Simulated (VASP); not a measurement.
Bi:

```xyz
2
Lattice="2.2675 1.3091 3.9380 -2.2675 1.3091 3.9380 0.0000 -2.6183 3.9380" Properties=species:S:1:pos:R:3 pbc="T T T"
Bi    0.0000    0.0000    9.0495
Bi    0.0000    0.0000    2.7645
```

Base run:

| Quantity | Value |
| --- | --- |
| Program | VASP 6.6.1 |
| Functional | PBE |
| Potentials or basis | VASP PAW PBE potentials, release 64 (Bi_d) |
| Cutoff | 520 eV |
| k mesh | 7 × 7 × 7 |
| Occupations | gaussian, width 0.1 eV |
| Spin | no spin polarisation |

Its results: band gap on the k mesh 0.27 eV, indirect (least direct gap 0.53 eV); pressure 2.0 GPa; largest force 0.205 eV/Å.

Task: After a change of settings the same cell gave: band gap on the k mesh zero (band 15 reaches 6.27 eV, above the bottom of band 16 at 6.12 eV); pressure 2.1 GPa; largest force 0.127 eV/Å. Which change was it?
A. functional from PBE to RPBE; occupations from gaussian, width 0.1 eV to methfessel-paxton, width 0.1 eV
B. functional from PBE to PBEsol; occupations from gaussian, width 0.1 eV to fermi-dirac, width 0.05 eV
C. k mesh from 7 × 7 × 7 to 6 × 6 × 6; occupations from gaussian, width 0.1 eV to methfessel-paxton, width 0.1 eV

Result: C.

Caveats: spin-orbit coupling is left out, which moves the levels of the heavy elements.

Wall times with 2 atoms in the input: PBEsol single point (2 runs), 19 to 38 s each; PBE single point (4 runs), 17 s to 2.2 min each; RPBE single point, 45 s. They ran on one MPI rank of various AMD EPYC and Intel Xeon processors. Launch command: `mpirun -np 1 vasp_std > vasp.out`. This isn't a like-for-like benchmark. The hosts were shared with other jobs.
